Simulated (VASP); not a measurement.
Write the native input for VASP 6.6.1 that does the following.

```
Task                   : relaxation of cell and atoms
Functional             : PBE
Potentials or basis    : VASP PAW PBE potentials, release 64 (As)
Cutoff                 : 600 eV
k mesh                 : 9 × 9 × 4
Occupations            : gaussian, width 0.02 eV
Spin                   : no spin polarisation
Dipole correction      : no
Further INCAR settings : ALGO = Normal; EDIFF = 1e-06; IBRION = 2; EDIFFG = -0.01; NSW = 100; ISIF = 3
```

The structure of As lies in POSCAR:

```
As
1.0
    3.6143957408      0.0000000000      0.0000000000
   -1.8071978704      3.1301585308      0.0000000000
    0.0000000000      0.0000000000     10.6399821304
As
4
Direct
    0.0000000000      0.0000000000      0.9372612293
    0.0000000000      0.0000000000      0.4372612293
    0.3333333333      0.6666666667      0.0677387707
    0.6666666667      0.3333333333      0.5677387707
```

The input as run:

INCAR

```
ALGO     = Normal         # electronic algorithm
EDIFF    = 1E-6           # SCF threshold, eV
EDIFFG   = -0.01          # ionic threshold
ENCUT    = 600            # plane-wave cutoff, eV
GGA      = PE             # functional
IBRION   = 2              # ionic algorithm
ISIF     = 3              # what is computed and relaxed
ISMEAR   = 0              # smearing method
LASPH    = T              # aspherical terms in the spheres
LCHARG   = F              # write CHGCAR
LREAL    = F              # projectors in reciprocal space
LWAVE    = F              # write WAVECAR
NELM     = 80             # most SCF steps
NSW      = 100            # ionic steps
PREC     = Accurate       # precision mode
SIGMA    = 0.02           # smearing width, eV
```

KPOINTS

```
k-points
0
Gamma
  9 9 4
```

Potentials or basis: VASP PAW PBE potentials, release 64 (As).

Run with:

```bash
$ cat potpaw_PBE.64/As/POTCAR > POTCAR
$ mpirun -np 1 vasp_std > vasp.out
```

Results of the run:

```yaml
Relaxed_volume: 30.19 Å³/atom
Relaxed_cell: a = 3.618 Å, b = 3.618 Å, c = 10.655 Å, α = 90.00°, β = 90.00°, γ = 120.00°
Space_group_after_relaxing_to_0.1_Å: P6_3mc (No. 186)
Energy_gained_by_relaxing: 0.2 meV/atom
Ionic_steps: 3
Pressure_after_relaxing: 0.0 GPa
Band_gap_on_the_k_mesh: 0.68 eV (least direct gap 1.07 eV)
```

Caveat: this functional lacks dispersion, which binds layers or chains, so the pressure and a relaxed spacing across them are unreliable.

Wall time 2.9 min on 1 thread of Intel(R) Xeon(R) Platinum 8488C (Sapphire Rapids) (shared host), peak memory 0.3 GiB.
